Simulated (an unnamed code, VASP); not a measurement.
**One calculation of Al2Ru, two programs**

The input INCAR:

```
SYSTEM = Al2Ru
PREC = Accurate ; ENCUT = 520
EDIFF = 1E-7 ; ISMEAR = 0
SIGMA = 0.03 ; LREAL = .FALSE.
LASPH = .TRUE. ; NELM = 60
ALGO = Normal ; ISIF = 2
LWAVE = .FALSE. ; LCHARG = .FALSE.
GGA = CA ; NBANDS = 29
```

File KPOINTS:

```
Automatic mesh
0
G
  10 10 10
  0 0 0
```

File POSCAR:

```
Al2Ru
1.0
    0.0000000000      3.9043774583      4.2923766300
    2.3004275491      0.0000000000      4.2923766300
    2.3004275491      3.9043774583      0.0000000000
Al Ru
4 2
Direct
    0.0788992938      0.4211007062      0.0788992938
    0.4211007062      0.0788992938      0.4211007062
    0.1711007062      0.8288992938      0.1711007062
    0.8288992938      0.1711007062      0.8288992938
    0.7500000000      0.7500000000      0.7500000000
    0.5000000000      0.5000000000      0.5000000000
```

Input for the unnamed code:

```yaml
crystal:
  lattice:
    - [0.0, 3.9043774583, 4.29237663]
    - [2.3004275491, 0.0, 4.29237663]
    - [2.3004275491, 3.9043774583, 0.0]
  atoms:
    - { symbol: Al, position: [0.0788992938, 0.4211007062, 0.0788992938] }
    - { symbol: Al, position: [0.4211007062, 0.0788992938, 0.4211007062] }
    - { symbol: Al, position: [0.1711007062, 0.8288992938, 0.1711007062] }
    - { symbol: Al, position: [0.8288992938, 0.1711007062, 0.8288992938] }
    - { symbol: Ru, position: [0.75, 0.75, 0.75] }
    - { symbol: Ru, position: [0.5, 0.5, 0.5] }
basis:
  ecutwfc: 420
kpoints:
  mp_grid: { grid: [10, 10, 10] }
hamiltonian:
  xc: lda
  pseudopotentials: { kind: paw, paw: { folder: soft_1 } }
scf:
  occupations: { method: gaussian, width: 0.03 }
output:
  forces: true
  stress: true
  eigenvalues: true
```

Change from the starting cell: volume 12.851 Å^3 an atom, stretch along a over the lengths across it, relative to the relaxed cell 1.0000.

Alike in both runs: task single point; functional LDA; k mesh 10 × 10 × 10; occupations gaussian, width 0.03 eV; no spin polarisation.

|  | VASP | unnamed code |
| --- | --- | --- |
| version | VASP 6.6.1 | unnamed code |
| potentials or method | VASP PAW LDA potentials, release 64 (Al, Ru_pv) | scalar-relativistic, plane waves, PAW |
| plane-wave cutoff (eV) | 520 | 420 |
| valence electrons in the cell | 40 | 44 |

VASP gave:

| Quantity | Value |
| --- | --- |
| gap on the k mesh at the Fermi level (eV) | 0.09 |
| least direct gap on the mesh (eV) | 1.33 |
| pressure (GPa) | 9.1 |
| traceless stress, the component that is largest in VASP (GPa) | -0.78 |
| rms of the force components (eV/Å) | 0.032 |

Question: What did the unnamed code give for the same quantities?

Answer: gap on the k mesh at the Fermi level (eV): 0.09; least direct gap on the mesh (eV): 1.33; pressure (GPa): 8.5; traceless stress, the component that is largest in VASP (GPa): -0.72; rms of the force components (eV/Å): 0.029.

The unnamed code warns that its potentials were made for another functional, while VASP's fit it. LDA's correlation is that of Perdew and Zunger in VASP and of Perdew and Wang (1992) in the unnamed code. Atom by atom the forces differ by 0.003 eV/Å (rms over components). VASP's potentials hold 40 valence electrons a cell and the unnamed code's 44, so a difference there can come from the potentials and not from the codes.

How long it took:

|  | unnamed code | VASP |
| --- | --- | --- |
| wall time | 10 s | not given |
| run on | 4 threads | 1 core |
| processor | Arm Neoverse N1 | Intel Xeon Platinum 8488C (Sapphire Rapids) |
| launch command | `dft run input.yaml --threads 4 --pin off --max-ram 8192MiB --backend cpu --events-out ev --progress --plain --runs-dir out` | `mpirun -np 1 vasp_std > vasp.out` |

Each time is that of a single run on a shared host, so it is rough. A time includes anything else that the run computed. The unnamed code was a development build. These times show the scale of the cost.
